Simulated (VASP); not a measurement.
# SnS2 (P-3m1) in VASP: G0W0 quasiparticle levels with PBE

Aim: the G0W0 quasiparticle levels of SnS2 with PBE.

All numbers are computed with VASP 6.6.1; they aren't measurements. Logs are shortened: lines on timing, memory, paths and dates and some standing lists are left out, and cuts for length are marked.

## 1. The cell of the first run

Symmetry: P-3m1, No. 164, trigonal system. The conventional cell has a = 3.661 Å, b = 3.661 Å, c = 5.962 Å, α = 90.00°, β = 90.00°, γ = 120.00°. Within 3.4 Å of Sn (site symmetry -3m) lie 6 S at 2.57 Å. S (site symmetry 3m) has 3 Sn at 2.57 Å within 3.4 Å.

## 2. G0W0 quasiparticle levels, PBE

Input file POSCAR:

```
SnS2
1.0
    3.6607574624      0.0000000000      0.0000000000
   -1.8303787312      3.1703089595      0.0000000000
    0.0000000000      0.0000000000      5.9618049176
Sn S
1 2
Direct
    0.0000000000      0.0000000000      0.0000000000
    0.3333333333      0.6666666667      0.2455903383
    0.6666666667      0.3333333333      0.7544096617
```

Input file INCAR.step1:

```
ALGO     = Normal         # electronic algorithm
EDIFF    = 1E-8           # SCF threshold, eV
ENCUT    = 500            # plane-wave cutoff, eV
GGA      = PE             # functional
ISMEAR   = 0              # smearing method
LASPH    = T              # aspherical terms in the spheres
LCHARG   = F              # write CHGCAR
LREAL    = F              # projectors in reciprocal space
LWAVE    = T              # write WAVECAR
NELM     = 80             # most SCF steps
PREC     = Accurate       # precision mode
SIGMA    = 0.01           # smearing width, eV
```

Input file INCAR.step2:

```
ALGO     = Exact          # electronic algorithm
EDIFF    = 1E-8           # SCF threshold, eV
ENCUT    = 500            # plane-wave cutoff, eV
GGA      = PE             # functional
ISMEAR   = 0              # smearing method
ISTART   = 1            
LASPH    = T              # aspherical terms in the spheres
LCHARG   = F              # write CHGCAR
LOPTICS  = T              # frequency-dependent dielectric function
LREAL    = F              # projectors in reciprocal space
LWAVE    = T              # write WAVECAR
NBANDS   = 105            # bands
NELM     = 1              # most SCF steps
PREC     = Accurate       # precision mode
SIGMA    = 0.01           # smearing width, eV
```

Input file INCAR.step3:

```
ALGO     = EVGW0          # electronic algorithm
EDIFF    = 1E-8           # SCF threshold, eV
ENCUT    = 500            # plane-wave cutoff, eV
ENCUTGW  = 150.0          # cutoff of the response function
GGA      = PE             # functional
ISMEAR   = 0              # smearing method
ISTART   = 1            
LASPH    = T              # aspherical terms in the spheres
LCHARG   = F              # write CHGCAR
LREAL    = F              # projectors in reciprocal space
LWAVE    = F              # write WAVECAR
NBANDS   = 105            # bands
NBANDSGW = 21           
NELMGW   = 1            
NOMEGA   = 96             # frequency points
OMEGAMAX = 30           
PREC     = Accurate       # precision mode
PRECFOCK = Fast         
SIGMA    = 0.01           # smearing width, eV
```

Input file KPOINTS:

```
k-points
0
Gamma
  6 6 2
```

Potentials or basis: VASP PAW PBE potentials, release 64 (Sn_d_GW, S_GW).

Launch:

```sh
$ cat potpaw_PBE.64/Sn_d_GW/POTCAR potpaw_PBE.64/S_GW/POTCAR > POTCAR
$ cp INCAR.step1 INCAR
$ mpirun -np 1 vasp_std > vasp.out
$ cp INCAR.step2 INCAR
$ mpirun -np 1 vasp_std > vasp.out
$ cp INCAR.step3 INCAR
$ mpirun -np 1 vasp_std > vasp.out
```

OUTCAR:

```text
EDIFF = 1E-8
   ENCUT = 500
   ENCUTGW = 150.0
   GGA = PE
   ISMEAR = 0
   ISTART = 1
   LASPH = T
   LREAL = F
   NELMGW = 1
   PREC = Accurate
   PRECFOCK = Fast

 ion  position               nearest neighbor table
   1  0.000  0.000  0.000-   2 2.57   3 2.57   2 2.57   3 2.57   3 2.57   2 2.57
   2  0.333  0.667  0.246-   1 2.57   1 2.57   1 2.57
   3  0.667  0.333  0.754-   1 2.57   1 2.57   1 2.57

  LATTYP: Found a hexagonal cell.
 ALAT       =     3.6607574624
 C/A-ratio  =     1.6285714033

  Lattice vectors:

 A1 = (   3.6607574624,   0.0000000000,   0.0000000000)
 A2 = (  -1.8303787312,   3.1703089595,   0.0000000000)
 A3 = (   0.0000000000,   0.0000000000,   5.9618049176)

Analysis of symmetry for initial positions (statically):
=====================================================================
 Subroutine PRICEL returns:
 Original cell was already a primitive cell.

 Routine SETGRP: Setting up the symmetry group for a
 hexagonal supercell.

 Subroutine GETGRP returns: Found 12 space group operations
 (whereof 12 operations were pure point group operations)
 out of a pool of 24 trial point group operations.

The static configuration has the point symmetry D_3d.

Analysis of symmetry for dynamics (positions and initial velocities):
=====================================================================
 Subroutine PRICEL returns:
 Original cell was already a primitive cell.

 Routine SETGRP: Setting up the symmetry group for a
 hexagonal supercell.

 Subroutine GETGRP returns: Found 12 space group operations
 (whereof 12 operations were pure point group operations)
 out of a pool of 24 trial point group operations.

The dynamic configuration has the point symmetry D_3d.

 Subroutine INISYM returns: Found 12 space group operations
 (whereof 12 operations are pure point group operations),
 and found     1 'primitive' translations

----------------------------------------------------------------------------------------

                                     Primitive cell

  volume of cell :      69.1911

  direct lattice vectors                    reciprocal lattice vectors
     3.660757462  0.000000000  0.000000000     0.273167510  0.157713335  0.000000000
    -1.830378731  3.170308959  0.000000000     0.000000000  0.315426671  0.000000000
     0.000000000  0.000000000  5.961804918     0.000000000  0.000000000  0.167734438

  length of vectors
     3.660757462  3.660757462  5.961804918     0.315426671  0.315426671  0.167734438

  position of ions in fractional coordinates (direct lattice)
     0.000000000  0.000000000  0.000000000
     0.333333333  0.666666667  0.245590338
     0.666666667  0.333333333  0.754409662

  ion indices of the primitive-cell ions
   primitive index   ion index
                 1           1
                 2           2
                 3           3

----------------------------------------------------------------------------------------

 KPOINTS: k-points

Automatic generation of k-mesh.
 Grid dimensions read from file:
 generate k-points for:    6    6    2

 Generating k-lattice:

  Cartesian coordinates                     Fractional coordinates (reciprocal lattice)
     0.045527918  0.026285556  0.000000000     0.166666667  0.000000000  0.000000000
     0.000000000  0.052571112  0.000000000     0.000000000  0.166666667  0.000000000
     0.000000000  0.000000000  0.083867219     0.000000000  0.000000000  0.500000000

  Length of vectors
     0.052571112  0.052571112  0.083867219

  Shift w.r.t. Gamma in fractional coordinates (k-lattice)
     0.000000000  0.000000000  0.000000000

 Subroutine IBZKPT returns following result:
 ===========================================

 Found     14 irreducible k-points:

 Following reciprocal coordinates:
            Coordinates               Weight
  0.000000  0.000000  0.000000      1.000000
  0.166667  0.000000  0.000000      6.000000
  0.333333  0.000000  0.000000      6.000000
  0.500000  0.000000  0.000000      3.000000
  0.166667  0.166667  0.000000      6.000000
  0.333333  0.166667  0.000000     12.000000
  0.333333  0.333333  0.000000      2.000000
  0.000000  0.000000  0.500000      1.000000
  0.166667  0.000000  0.500000      6.000000
  0.333333  0.000000  0.500000      6.000000
  0.500000  0.000000  0.500000      3.000000
  0.166667  0.166667  0.500000      6.000000
  0.333333  0.166667  0.500000     12.000000
  0.333333  0.333333  0.500000      2.000000
   k-points           NKPTS =     14   k-points in BZ     NKDIM =     72   number of bands    NBANDS=    105
   number of dos      NEDOS =    301   number of ions     NIONS =      3
   total plane-waves  NPLWV =  37632
   dimension x,y,z NGX =    28 NGY =   28 NGZ =   48
   dimension x,y,z NGXF=    56 NGYF=   56 NGZF=   96
   ions per type =               1   2
   NGX,Y,Z   is equivalent  to a cutoff of  12.72, 12.72, 13.38 a.u.
   NGXF,Y,Z  is equivalent  to a cutoff of  25.43, 25.43, 26.77 a.u.
 SYSTEM =  unknown system
   PREC   = accura    normal or accurate (medium, high low for compatibility)
   ISTART =      1    job   : 0-new  1-cont  2-samecut
   ICHARG =      0    charge: 1-file 2-atom 10-const
   ISPIN  =      1    spin polarized calculation?
   LNONCOLLINEAR =      F non collinear calculations
   LSORBIT =      F    spin-orbit coupling
   LASPH  =      T    aspherical Exc in radial PAW
   ENCUT  =  500.0 eV  36.75 Ry    6.06 a.u.   6.67  6.67 10.87*2*pi/ulx,y,z
   NELM   =     60;   NELMIN=  2; NELMDL=  0     # of ELM steps
   EDIFF  = 0.1E-07   stopping-criterion for ELM
   LREAL  =      F    real-space projection
   EDIFFG = 0.1E-06   stopping-criterion for IOM
   NSW    =      0    number of steps for IOM
   IBRION =     -1    ionic relax: 0-MD 1-quasi-New 2-CG
   NFREE  =      0    steps in history (QN), initial steepest desc. (CG)
   ISIF   =      0    stress and relaxation
   ISYM   =      3    0-nonsym 1-usesym 2-fastsym
   POTIM  = 0.5000    time-step for ionic-motion
   TEBEG  =    0.0;   TEEND  =   0.0 temperature during run
   PSTRESS=    0.0 pullay stress
   NELECT =      26.0000    total number of electrons
   NUPDOWN=      -1.0000    fix difference up-down
   EMIN   =  10.00;   EMAX   =-10.00  energy-range for DOS
   EFERMI =   0.00;   METHOD = LEGACY
   ISMEAR =     0;   SIGMA  =   0.01  broadening in eV -4-tet -1-fermi 0-gaus
   EFERMI_NEDOS =   21; number of points for ismear=-14 and -15
   IALGO  =     38    algorithm
   IMIX   =      4    mixing-type and parameters
     AMIX     =   0.40;   BMIX     =  1.00
     AMIX_MAG =   1.60;   BMIX_MAG =  1.00
  volume/ion in A,a.u.               =      23.06       155.64
  Fermi-wavevector in a.u.,A,eV,Ry     =   1.181361  2.232448 18.988468  1.395613
  Thomas-Fermi vector in A             =   2.317636
   LORBIT       =      0    0 simple, 1 ext, 2 COOP (PROOUT), +10 PAW based schemes
   GGA     = PE    functional components
   LHFCALC =     T    Hartree Fock is set to
   PRECFOCK=fast      Normal, Fast or Accurate (Low or Medium for compatibility)
   ENCUT4O =  -1.0   cutoff for four orbital integrals eV
   NKREDX  =     1    reduce k-point grid by
   NKREDY  =     1    reduce k-point grid by
   NKREDZ  =     1    reduce k-point grid by
   AEXX    =    1.0000 exact exchange contribution
   HFSCREEN=    0.0000 screening length (either q_TF or 0.3 A-1)
   HFSCREENC=   0.0000 screening length for correlation (either q_TF or 0.3 A-1)
   ENCUTFOCK=  -1.0 apply spherical cutoff to Coloumb kernel
   IVDW    =     0    specifies the selected vdW correction
   LEPSILON=     F    determine dielectric tensor
   LRPA    =     F    only Hartree local field effects (RPA)
   LRPAFORCE           =     F    calculate RPA forces
   ENCUTGW             = 150.0    cutoff for response function in eV
   ENCUTGWSOFT         = 120.0    soft cutoff for Coulomb kernel in GW response function in eV
   ENCUTLF             =  -1.0    cutoff for local field effects
   NELMGW              =     1    number of iterations in solving QP/BSE equation
   NELMHF              =     1    number of iterations in the inner HF iteration
   NKREDLFX            =     1    NKREDLFY  =   1   NKREDLFZ  =   1
 non-spin polarized calculation
 Gauss-broadening in eV      SIGMA  =   0.01
  energy-cutoff  :      500.00
  volume of cell :       69.19
 maximum number of plane-waves:      1762
 NGX is ok and might be reduce to    28
  NGX = 16; NGY = 16; NGZ = 28
   NGX = 13   NGY = 13   NGZ = 21
 maximum number of plane-waves:       300

 QP shifts <psi_nk| G(iteration)W_0 |psi_nk>: iteration 1
 for sc-GW calculations column KS-energies equals QP-energies in previous step
 and V_xc(KS)=  KS-energies - (<T + V_ion + V_H > + <T+V_H+V_ion>^1  + <V_x>^1)

 k-point   1 :       0.0000    0.0000    0.0000
  band No.  KS-energies  QP-energies   sigma(KS)   V_xc(KS)     V^pw_x(r,r')   Z            occupation Imag(sigma)

      1     -17.3939     -20.5440     -21.4943     -17.4746     -27.1524       0.7837       2.0000      -0.2883
      2     -17.3939     -20.5440     -21.4943     -17.4746     -27.1524       0.7837       2.0000      -0.2883
      3     -17.3532     -20.4149     -21.4294     -17.4448     -27.0168       0.7684       2.0000      -0.3219
      4     -17.3262     -20.4141     -21.4804     -17.4960     -27.0852       0.7750       2.0000      -0.3148
      5     -17.3262     -20.4141     -21.4804     -17.4960     -27.0852       0.7750       2.0000      -0.3148
      6     -10.1983     -10.3100     -12.8063     -12.6279     -20.7673       0.6261       2.0000       1.4685
[... 13 lines left out ...]
     20      12.9911      13.6360      -9.9238     -10.7566      -5.1708       0.7744       0.0000      -0.2457
     21      14.0134      14.3392      -9.3375      -9.7648      -4.2432       0.7625       0.0000      -0.3578

 k-point   2 :       0.1667    0.0000    0.0000
  band No.  KS-energies  QP-energies   sigma(KS)   V_xc(KS)     V^pw_x(r,r')   Z            occupation Imag(sigma)

      1     -17.4110     -20.5578     -21.4704     -17.4595     -27.1597       0.7846       2.0000      -0.2680
      2     -17.3795     -20.5585     -21.5280     -17.4935     -27.1879       0.7880       2.0000      -0.2828
      3     -17.3430     -20.4177     -21.4467     -17.4617     -27.0398       0.7716       2.0000      -0.3186
      4     -17.3339     -20.3971     -21.4467     -17.4762     -27.0477       0.7715       2.0000      -0.3190
      5     -17.3243     -20.4022     -21.4633     -17.4915     -27.0637       0.7749       2.0000      -0.3179
      6      -9.8934     -10.0127     -12.9055     -12.7136     -20.7598       0.6214       2.0000       1.3864
[... 13 lines left out ...]
     20      13.2874      13.9287      -9.7283     -10.5557      -4.9090       0.7751       0.0000      -0.2637
     21      13.5423      14.0718      -9.1597      -9.8425      -4.3806       0.7755       0.0000      -0.2625

 k-point   3 :       0.3333    0.0000    0.0000
  band No.  KS-energies  QP-energies   sigma(KS)   V_xc(KS)     V^pw_x(r,r')   Z            occupation Imag(sigma)

      1     -17.4508     -20.5470     -21.3989     -17.4195     -27.1525       0.7781       2.0000      -0.2308
      2     -17.3636     -20.5703     -21.5605     -17.5098     -27.2221       0.7917       2.0000      -0.2722
      3     -17.3559     -20.3857     -21.4083     -17.4528     -27.0241       0.7660       2.0000      -0.3184
      4     -17.3105     -20.4057     -21.4790     -17.4895     -27.0555       0.7758       2.0000      -0.3203
      5     -17.3072     -20.3804     -21.4657     -17.5047     -27.0578       0.7759       2.0000      -0.3212
      6      -9.0628      -9.2024     -13.2448     -13.0199     -20.8306       0.6205       2.0000       1.2168
[... 13 lines left out ...]
     20      13.7982      14.1840      -8.9521      -9.4522      -4.1817       0.7715       0.0000      -0.2621
     21      14.6269      15.2989      -9.7947     -10.6730      -4.6360       0.7652       0.0000      -0.3502
[... 229 lines left out ...]
      1     -17.4502     -20.5541     -21.3991     -17.4204     -27.1645       0.7801       2.0000      -0.2190
      2     -17.3788     -20.5526     -21.5263     -17.4913     -27.2085       0.7866       2.0000      -0.2583
      3     -17.3506     -20.3807     -21.4073     -17.4555     -27.0189       0.7668       2.0000      -0.3201
      4     -17.3124     -20.3853     -21.4630     -17.4937     -27.0513       0.7742       2.0000      -0.3215
      5     -17.2950     -20.4066     -21.4933     -17.5100     -27.0728       0.7812       2.0000      -0.3205
      6      -8.3082      -8.4552     -13.6815     -13.4491     -21.0448       0.6324       2.0000       1.0875
[... 13 lines left out ...]
     20      13.6780      14.2182      -9.6155     -10.3189      -4.6355       0.7680       0.0000      -0.2848
     21      14.0016      14.5196      -9.7693     -10.4519      -4.6943       0.7590       0.0000      -0.3303

 k-point  14 :       0.3333    0.3333    0.5000
  band No.  KS-energies  QP-energies   sigma(KS)   V_xc(KS)     V^pw_x(r,r')   Z            occupation Imag(sigma)

      1     -17.4168     -20.5524     -21.4570     -17.4538     -27.1904       0.7833       2.0000      -0.2331
      2     -17.4168     -20.5524     -21.4570     -17.4538     -27.1904       0.7833       2.0000      -0.2331
      3     -17.3255     -20.3674     -21.4347     -17.4813     -27.0368       0.7694       2.0000      -0.3187
      4     -17.3255     -20.3674     -21.4347     -17.4813     -27.0368       0.7694       2.0000      -0.3187
      5     -17.3026     -20.4147     -21.4911     -17.4968     -27.0616       0.7791       2.0000      -0.3232
      6      -7.7394      -7.8901     -14.0598     -13.8247     -21.3141       0.6410       2.0000       1.0474
[... 13 lines left out ...]
     20      13.1088      13.6291      -9.6812     -10.3573      -4.8131       0.7696       0.0000      -0.2589
     21      13.1088      13.6291      -9.6812     -10.3573      -4.8131       0.7696       0.0000      -0.2589
```

Run time: 27 min. Hardware: 1 thread of Intel Xeon 8259CL, shared host; peak memory 1.1 GiB.

What came out:

```
Quasiparticle gap                                   : 2.39 eV
Least direct quasiparticle gap                      : 2.79 eV
Band gap of the starting levels on the mesh         : 1.52 eV
Least direct gap of the starting levels on the mesh : 1.94 eV
```

Caveat: the k points lie up to 0.53 Å⁻¹ apart; bands, screening cutoff and mesh are small and nothing is extrapolated, so the quasiparticle values aren't converged; spin-orbit coupling is left out, which moves the levels of the heavy elements.
